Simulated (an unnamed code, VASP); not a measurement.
**Two plane-wave programs on P2C2O**

```
P C O
1.0
     3.61417    0.00000    0.00000
    -1.80709    3.12996    0.00000
     0.00000    0.00000    5.98356
P C O
2 2 1
Direct
  0.33333 0.66667 0.37649
  0.66667 0.33333 0.62351
  0.33333 0.66667 0.74630
  0.66667 0.33333 0.25370
  0.00000 0.00000 0.00000
```

Change from the starting cell: species swapped into the CaCu2S2 type (P-3m1, No. 164).

Alike in both runs: task single point; functional PBE; dispersion D3(BJ); k mesh 6 × 6 × 4; occupations gaussian, width 0.1 eV; collinear spin.

```csv
,VASP,unnamed code
version,VASP 6.6.1,unnamed code
potentials or method,"VASP PAW PBE potentials, release 64 (P, C, O)","scalar-relativistic, plane waves, PAW"
plane-wave cutoff (eV),520,420
valence electrons in the cell,24,24
```

|  | VASP | unnamed code | unnamed code less VASP |
| --- | --- | --- | --- |
| gap on the k mesh at the Fermi level (eV) | none | none | - |
| pressure (GPa) | -15.7 | -15.5 | +0.11 |
| traceless stress, the component that is largest in VASP (GPa) | 3.52 | 3.58 | +0.060 |
| rms of the force components (eV/Å) | 0.955 | 0.960 | +0.0046 |
| net moment per atom (μB) | 0.26 | 0.26 | 0.000 |
| size of the moment on the site where the two differ most (μB) | 1.02 | 1.20 | +0.180 |

Site moments also hang on the region over which each program counts them. Atom by atom the forces differ by 0.008 eV/Å (rms over components). A gap of «none» marks a metal or a gap that the smearing closes.

Time and hardware:

|  | VASP | unnamed code |
| --- | --- | --- |
| wall time | not given | 13 s |
| run on | 1 core | 1 thread |
| processor | Intel Xeon 6975P-C (Granite Rapids) | Arm Neoverse N1 |
| launch command | `mpirun -np 1 vasp_std > vasp.out` | `dft run input.yaml --threads 1 --pin off --max-ram 2560MiB --backend cpu --events-out ev --progress --plain --runs-dir out` |

Each run was timed once on a shared host, so it is rough. A time includes anything else that the run computed. The unnamed code was a development build.
